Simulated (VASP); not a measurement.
Write the native input for VASP 6.6.1 that does the following.

| Quantity | Value |
| --- | --- |
| Task | single point |
| Functional | PBE |
| Potentials or basis | VASP PAW PBE potentials, release 64 (Pb_d, Se) |
| Cutoff | 520 eV |
| k mesh | 6 × 6 × 8 |
| Occupations | gaussian, width 0.05 eV |
| Spin | no spin polarisation |
| Dipole correction | no |
| Further INCAR settings | ALGO = Normal; EDIFF = 1e-06; NBANDS = 28 |

The structure of PbSe lies in POSCAR:

```
PbSe
1.0
    5.3687112308      0.0000000000      0.0000000000
    0.0000000000      5.3687112308      0.0000000000
    0.0000000000      0.0000000000      4.2748630079
Pb Se
2 2
Direct
    0.5000000000      0.0000000000      0.3104161332
    0.0000000000      0.5000000000      0.6895838668
    0.0000000000      0.0000000000      0.0000000000
    0.5000000000      0.5000000000      0.0000000000
```

One way to write it, as run:

INCAR

```
ALGO = Normal ; EDIFF = 1E-6
ENCUT = 520 ; GGA = PE
ISIF = 2 ; ISMEAR = 0
LASPH = True ; LCHARG = False
LREAL = False ; LWAVE = False
NBANDS = 28 ; NELM = 80
PREC = Accurate ; SIGMA = 0.05
```

KPOINTS

```
k-points
0
Gamma
  6 6 8
```

Potentials or basis: VASP PAW PBE potentials, release 64 (Pb_d, Se).

Launch:

```sh
$ cat potpaw_PBE.64/Pb_d/POTCAR potpaw_PBE.64/Se/POTCAR > POTCAR
$ mpirun -np 1 vasp_std > vasp.out
```

Results of the run:

```yaml
Pressure: -0.3 GPa
Largest_force: 0.008 eV/Å
Band_gap_on_the_k_mesh: 0.48 eV (least direct gap 0.94 eV)
```

Caveat: spin-orbit coupling is left out, which moves the levels of the heavy elements.

Wall time 110 s on 1 thread of AMD EPYC 9755 128-Core Processor (shared host), peak memory 0.27 GiB.
